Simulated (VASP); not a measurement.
# MnS (Pm-3m) in VASP: notebook

Runs on MnS. Level: LDA. Tasks: single point.

All numbers are computed with VASP 6.6.1; they aren't measurements. Logs are shortened: lines on timing, memory, paths and dates and some standing lists are left out, and cuts for length are marked.

## (1) The cell of the first run

Symmetry: Pm-3m, No. 221, cubic system. The conventional cell has a = 3.099 Å, b = 3.099 Å, c = 3.099 Å, α = 90.00°, β = 90.00°, γ = 90.00°. Mn (site symmetry m-3m) has 8 S at 2.68 Å and 6 Mn at 3.10 Å within 3.5 Å. Within 3.5 Å of S (site symmetry m-3m) lie 8 Mn at 2.68 Å and 6 S at 3.10 Å.

## (2) Single point, LDA, collinear spin, ferromagnetic start

INCAR

```
ALGO = Normal
EDIFF = 1E-6
ENCUT = 500
GGA = CA
GGA_COMPAT = F
ISIF = 2
ISMEAR = 1
ISPIN = 2
LASPH = T
LCHARG = F
LMAXMIX = 4
LORBIT = 11
LREAL = F
LWAVE = F
MAGMOM = 4 0
NBANDS = 20
NELM = 200
PREC = Accurate
SIGMA = 0.3
```

KPOINTS

```
k-points
0
Gamma
  7 7 7
```

POSCAR

```
MnS
1.0
    3.0990400000      0.0000000000      0.0000000000
    0.0000000000      3.0990400000      0.0000000000
    0.0000000000      0.0000000000      3.0990400000
Mn S
1 1
Direct
    0.5000000000      0.5000000000      0.5000000000
    0.0000000000      0.0000000000      0.0000000000
```

Potentials or basis: VASP PAW LDA potentials, release 64 (Mn_pv, S).

Launch:

```
$ cat potpaw_LDA.64/Mn_pv/POTCAR potpaw_LDA.64/S/POTCAR > POTCAR
$ mpirun -np 1 vasp_std > vasp.out
```

OUTCAR:

```text
EDIFF = 1E-6
   ENCUT = 500
   GGA = CA
   ISIF = 2
   ISMEAR = 1
   ISPIN = 2
   LASPH = T
   LORBIT = 11
   LREAL = F
   NELM = 200
   PREC = Accurate

 ion  position               nearest neighbor table
   1  0.500  0.500  0.500-   2 2.68   2 2.68   2 2.68   2 2.68   2 2.68   2 2.68   2 2.68   2 2.68

   2  0.000  0.000  0.000-   1 2.68   1 2.68   1 2.68   1 2.68   1 2.68   1 2.68   1 2.68   1 2.68

  LATTYP: Found a simple cubic cell.
 ALAT       =     3.0990400000

  Lattice vectors:

 A1 = (   3.0990400000,   0.0000000000,   0.0000000000)
 A2 = (   0.0000000000,   3.0990400000,   0.0000000000)
 A3 = (   0.0000000000,   0.0000000000,   3.0990400000)

Analysis of symmetry for initial positions (statically):
=====================================================================
 Subroutine PRICEL returns:
 Original cell was already a primitive cell.

 Routine SETGRP: Setting up the symmetry group for a
 simple cubic supercell.

 Subroutine GETGRP returns: Found 48 space group operations
 (whereof 48 operations were pure point group operations)
 out of a pool of 48 trial point group operations.

The static configuration has the point symmetry O_h .

Analysis of symmetry for dynamics (positions and initial velocities):
=====================================================================
 Subroutine PRICEL returns:
 Original cell was already a primitive cell.

 Routine SETGRP: Setting up the symmetry group for a
 simple cubic supercell.

 Subroutine GETGRP returns: Found 48 space group operations
 (whereof 48 operations were pure point group operations)
 out of a pool of 48 trial point group operations.

The dynamic configuration has the point symmetry O_h .

Analysis of structural, dynamic, and magnetic symmetry:
=====================================================================
 Subroutine PRICEL returns:
 Original cell was already a primitive cell.

 Routine SETGRP: Setting up the symmetry group for a
 simple cubic supercell.

 Subroutine GETGRP returns: Found 48 space group operations
 (whereof 48 operations were pure point group operations)
 out of a pool of 48 trial point group operations.

The overall configuration has the point symmetry O_h .

 Subroutine INISYM returns: Found 48 space group operations
 (whereof 48 operations are pure point group operations),
 and found     1 'primitive' translations

----------------------------------------------------------------------------------------

                                     Primitive cell

  volume of cell :      29.7633

  direct lattice vectors                    reciprocal lattice vectors
     3.099040000  0.000000000  0.000000000     0.322680572  0.000000000  0.000000000
     0.000000000  3.099040000  0.000000000     0.000000000  0.322680572  0.000000000
     0.000000000  0.000000000  3.099040000     0.000000000  0.000000000  0.322680572

  length of vectors
     3.099040000  3.099040000  3.099040000     0.322680572  0.322680572  0.322680572

  position of ions in fractional coordinates (direct lattice)
     0.500000000  0.500000000  0.500000000
     0.000000000  0.000000000  0.000000000

  ion indices of the primitive-cell ions
   primitive index   ion index
                 1           1
                 2           2

----------------------------------------------------------------------------------------

 KPOINTS: k-points

Automatic generation of k-mesh.
 Grid dimensions read from file:
 generate k-points for:    7    7    7

 Generating k-lattice:

  Cartesian coordinates                     Fractional coordinates (reciprocal lattice)
     0.046097225  0.000000000  0.000000000     0.142857143  0.000000000  0.000000000
     0.000000000  0.046097225  0.000000000     0.000000000  0.142857143  0.000000000
     0.000000000  0.000000000  0.046097225     0.000000000  0.000000000  0.142857143

  Length of vectors
     0.046097225  0.046097225  0.046097225

  Shift w.r.t. Gamma in fractional coordinates (k-lattice)
     0.000000000  0.000000000  0.000000000

 Subroutine IBZKPT returns following result:
 ===========================================

 Found     20 irreducible k-points:

 Following reciprocal coordinates:
            Coordinates               Weight
  0.000000  0.000000  0.000000      1.000000
  0.142857  0.000000  0.000000      6.000000
  0.285714  0.000000  0.000000      6.000000
  0.428571  0.000000  0.000000      6.000000
  0.142857  0.142857  0.000000     12.000000
  0.285714  0.142857  0.000000     24.000000
[... 12 lines left out ...]
  0.428571  0.428571  0.285714     24.000000
  0.428571  0.428571  0.428571      8.000000
   k-points           NKPTS =     20   k-points in BZ     NKDIM =     20   number of bands    NBANDS=     20
   number of dos      NEDOS =    301   number of ions     NIONS =      2
   total plane-waves  NPLWV =  13824
   dimension x,y,z NGX =    24 NGY =   24 NGZ =   24
   dimension x,y,z NGXF=    48 NGYF=   48 NGZF=   48
   ions per type =               1   1
   NGX,Y,Z   is equivalent  to a cutoff of  12.87, 12.87, 12.87 a.u.
   NGXF,Y,Z  is equivalent  to a cutoff of  25.75, 25.75, 25.75 a.u.
 SYSTEM =  unknown system
   PREC   = accura    normal or accurate (medium, high low for compatibility)
   ISTART =      0    job   : 0-new  1-cont  2-samecut
   ICHARG =      2    charge: 1-file 2-atom 10-const
   ISPIN  =      2    spin polarized calculation?
   LNONCOLLINEAR =      F non collinear calculations
   LSORBIT =      F    spin-orbit coupling
   LASPH  =      T    aspherical Exc in radial PAW
   ENCUT  =  500.0 eV  36.75 Ry    6.06 a.u.   5.65  5.65  5.65*2*pi/ulx,y,z
   NELM   =    200;   NELMIN=  2; NELMDL= -5     # of ELM steps
   EDIFF  = 0.1E-05   stopping-criterion for ELM
   LREAL  =      F    real-space projection
   EDIFFG = 0.1E-04   stopping-criterion for IOM
   NSW    =      0    number of steps for IOM
   IBRION =     -1    ionic relax: 0-MD 1-quasi-New 2-CG
   NFREE  =      0    steps in history (QN), initial steepest desc. (CG)
   ISIF   =      2    stress and relaxation
   ISYM   =      2    0-nonsym 1-usesym 2-fastsym
   POTIM  = 0.5000    time-step for ionic-motion
   TEBEG  =    0.0;   TEEND  =   0.0 temperature during run
   PSTRESS=    0.0 pullay stress
   NELECT =      19.0000    total number of electrons
   NUPDOWN=      -1.0000    fix difference up-down
   EMIN   =  10.00;   EMAX   =-10.00  energy-range for DOS
   EFERMI =   0.00;   METHOD = LEGACY
   ISMEAR =     1;   SIGMA  =   0.30  broadening in eV -4-tet -1-fermi 0-gaus
   EFERMI_NEDOS =   21; number of points for ismear=-14 and -15
   IALGO  =     38    algorithm
   IMIX   =      4    mixing-type and parameters
     AMIX     =   0.40;   BMIX     =  1.00
     AMIX_MAG =   1.60;   BMIX_MAG =  1.00
  volume/ion in A,a.u.               =      14.88       100.43
  Fermi-wavevector in a.u.,A,eV,Ry     =   1.409610  2.663776 27.034766  1.986999
  Thomas-Fermi vector in A             =   2.531648
   LORBIT       =     11    0 simple, 1 ext, 2 COOP (PROOUT), +10 PAW based schemes
   GGA     = CA    functional components
   LHFCALC =     F    Hartree Fock is set to
   AEXX    =    0.0000 exact exchange contribution
   IVDW    =     0    specifies the selected vdW correction
   LEPSILON=     F    determine dielectric tensor
   LRPA    =     F    only Hartree local field effects (RPA)
 spin polarized calculation
 Methfessel and Paxton  Order N= 1 SIGMA  =   0.30
  energy-cutoff  :      500.00
  volume of cell :       29.76
 maximum number of plane-waves:       772
 NGX is ok and might be reduce to    24

 number of electron      18.9999973 magnetization       3.1632578

 Free energy of the ion-electron system (eV)
  ---------------------------------------------------
  ext. energy  EPLUGINS =         0.00000000
  ---------------------------------------------------
  free energy    TOTEN  =       -14.50344085 eV

  energy without entropy =      -14.51461531  energy(sigma->0) =      -14.50716567

 E-fermi :   8.1702     XC(G=0): -11.9694

 val. band max:        8.1673682606   @ k =   0.2857   0.1429   0.1429
 cond. band min:       8.1770082638   @ k =   0.4286   0.4286   0.0000
 fundamental gap:      0.0096400032
 Fermi energy:         8.1701792387

 spin component 1

 k-point     1 :       0.0000    0.0000    0.0000
  band No.  band energies     occupation
      1     -40.9616      1.00000
      2     -40.9616      1.00000
      3     -40.9616      1.00000
      4      -7.2543      1.00000
      5       4.9674      1.00000
      6       4.9674      1.00000
[... 12 lines left out ...]
     19      23.7710      0.00000
     20      23.7710      0.00000
[... 415 lines left out ...]
 k-point    20 :       0.4286    0.4286    0.4286
  band No.  band energies     occupation
      1     -40.9913      1.00000
      2     -40.9911      1.00000
      3     -40.9911      1.00000
      4      -3.6627      1.00000
      5       2.0929      1.00000
      6       2.0929      1.00000
[... 12 lines left out ...]
     19      27.4936      0.00000
     20      30.2143      0.00000
 Fermi energy:         8.1701792387

 spin component 2

 k-point     1 :       0.0000    0.0000    0.0000
  band No.  band energies     occupation
      1     -37.8740      1.00000
      2     -37.8740      1.00000
      3     -37.8740      1.00000
      4      -7.2165      1.00000
      5       6.4179      1.00000
      6       6.4179      1.00000
[... 12 lines left out ...]
     19      24.2755      0.00000
     20      24.2755      0.00000
[... 415 lines left out ...]
 k-point    20 :       0.4286    0.4286    0.4286
  band No.  band energies     occupation
      1     -37.9089      1.00000
      2     -37.9086      1.00000
      3     -37.9086      1.00000
      4      -3.7329      1.00000
      5       2.6178      1.00000
      6       2.6178      1.00000
[... 12 lines left out ...]
     19      27.8755      0.00000
     20      30.4438      0.00000

------------------------ aborting loop because EDIFF is reached ----------------------------------------

  FORCE on cell =-STRESS in cart. coord.  units (eV):
  Direction    XX          YY          ZZ          XY          YZ          ZX
  --------------------------------------------------------------------------------------
  -------------------------------------------------------------------------------------
  Total       -3.5493032     -3.5493032     -3.5493032      0.0000000      0.0000000      0.0000000
  in kB     -191.0610410   -191.0610410   -191.0610410      0.0000000      0.0000000      0.0000000
  external PRESSURE =    -191.0610410 kB  Pullay stress =       0.0000000 kB

 VOLUME and BASIS-vectors are now :
 -----------------------------------------------------------------------------
  energy-cutoff  :      500.00
  volume of cell :       29.76
      direct lattice vectors                 reciprocal lattice vectors
     3.099040000  0.000000000  0.000000000     0.322680572  0.000000000  0.000000000
     0.000000000  3.099040000  0.000000000     0.000000000  0.322680572  0.000000000
     0.000000000  0.000000000  3.099040000     0.000000000  0.000000000  0.322680572

 POSITION                                       TOTAL-FORCE (eV/Angst)
 -----------------------------------------------------------------------------------
      1.54952      1.54952      1.54952         0.000000      0.000000      0.000000
      0.00000      0.00000      0.00000         0.000000      0.000000      0.000000
 -----------------------------------------------------------------------------------
    total drift:                                0.000000      0.000000     -0.000000

  FREE ENERGIE OF THE ION-ELECTRON SYSTEM (eV)
  ---------------------------------------------------
  free  energy   TOTEN  =       -14.5034408453 eV

  energy  without entropy=      -14.5146153069  energy(sigma->0) =      -14.50716567

 total charge

# of ion       s       p       d       tot
------------------------------------------
    1        0.217   6.164   5.075  11.455
    2        1.373   2.234   0.000   3.607
--------------------------------------------------
tot          1.589   8.398   5.075  15.062

 magnetization (x)

# of ion       s       p       d       tot
------------------------------------------
    1        0.011   0.021   3.109   3.141
    2        0.025  -0.117   0.000  -0.091
--------------------------------------------------
tot          0.036  -0.096   3.109   3.050
```

Wall time 21 s (1 thread of Intel Xeon (Emerald Rapids), shared host); peak memory 0.14 GiB.

What came out:

```yaml
Free_energy: -14.5034 eV
Pressure: -19.1 GPa
Net_moment: 3.16 μB per cell
Site_moments: Mn +3.14; S -0.09 μB
Valence_electrons_inside_the_program's_atomic_spheres: Mn 11.46; S 3.61
```

Levels at points of the mesh, in eV from the Fermi level:
Spin up:
```csv
k point,band 8,band 9,band 10,band 11,band 12,band 13,band 14,band 15
"(0.00, 0.00, 0.00)",-1.77,-1.77,-1.71,-1.71,-1.71,1.99,7.03,7.03
```
Spin down:
```tsv
k point	band 4	band 5	band 6	band 7	band 8	band 9	band 10	band 11	band 12	band 13
(0.00, 0.00, 0.00)	-15.39	-1.75	-1.75	-1.75	-1.25	-1.25	1.06	1.06	1.06	2.59
```

Caveat: the cell stands under tension; a cell with one magnetic atom can't hold antiferromagnetic order, which such compounds often take; semilocal functionals often make such compounds metallic where correlation or magnetic order opens a gap, which also shifts bond lengths.

## (3) Single point, LDA, collinear spin, ferromagnetic start

This run uses another cell than the first one, of 13.99 Å³/atom.

INCAR

```
  ALGO = Normal
  EDIFF = 1E-6
  ENCUT = 500
  GGA = CA
  GGA_COMPAT = F
  ISIF = 2
  ISMEAR = 1
  ISPIN = 2
  LASPH = T
  LCHARG = T
  LELF = T
  LMAXMIX = 4
  LORBIT = 11
  LREAL = F
  LVHAR = T
  LWAVE = F
  MAGMOM = 4 0
  NBANDS = 20
  NELM = 200
  PREC = Accurate
  SIGMA = 0.3
```

KPOINTS is that of step 2.

POSCAR

```
MnS
1.0
    3.0357765344      0.0000000000      0.0000000000
    0.0000000000      3.0357765344      0.0000000000
    0.0000000000      0.0000000000      3.0357765344
Mn S
1 1
Direct
    0.5000000000      0.5000000000      0.5000000000
    0.0000000000      0.0000000000      0.0000000000
```

Potentials or basis: VASP PAW LDA potentials, release 64 (Mn_pv, S).

Launch:

```
$ cat potpaw_LDA.64/Mn_pv/POTCAR potpaw_LDA.64/S/POTCAR > POTCAR
$ mpirun -np 1 vasp_std > vasp.out
```

Run time: 10 s. Hardware: 1 thread of Intel Xeon (Emerald Rapids), shared host; peak memory 0.14 GiB.

It converged, with:

```
Free energy                                           : -14.7025 eV
Pressure                                              : -16.6 GPa
Band gap on the k mesh                                : zero (filled and empty bands overlap)
Net moment                                            : 2.97 μB per cell
Site moments                                          : Mn +2.97; S -0.09 μB
Valence electrons inside the program's atomic spheres : Mn 11.52; S 3.62
```

Levels at points of the mesh, in eV from the Fermi level:
Spin up:
```
           k point  band 8  band 9  band 10  band 11  band 12  band 13  band 14  band 15
(0.00, 0.00, 0.00)   -1.83   -1.83    -1.63    -1.63    -1.63     2.58     7.11     7.11
```
Spin down:
```tsv
k point	band 6	band 7	band 8	band 9	band 10	band 11
(0.00, 0.00, 0.00)	-1.80	-1.80	-1.53	-1.53	0.99	0.99
```

Caveat: the cell stands under tension; a cell with one magnetic atom can't hold antiferromagnetic order, which such compounds often take; semilocal functionals often make such compounds metallic where correlation or magnetic order opens a gap, which also shifts bond lengths. With open d or f shells a metallic result of LDA can be an artefact of self-interaction; +U or a hybrid may open a gap.

The gap in the log of VASP goes by the Fermi energy; the results here count the filled bands.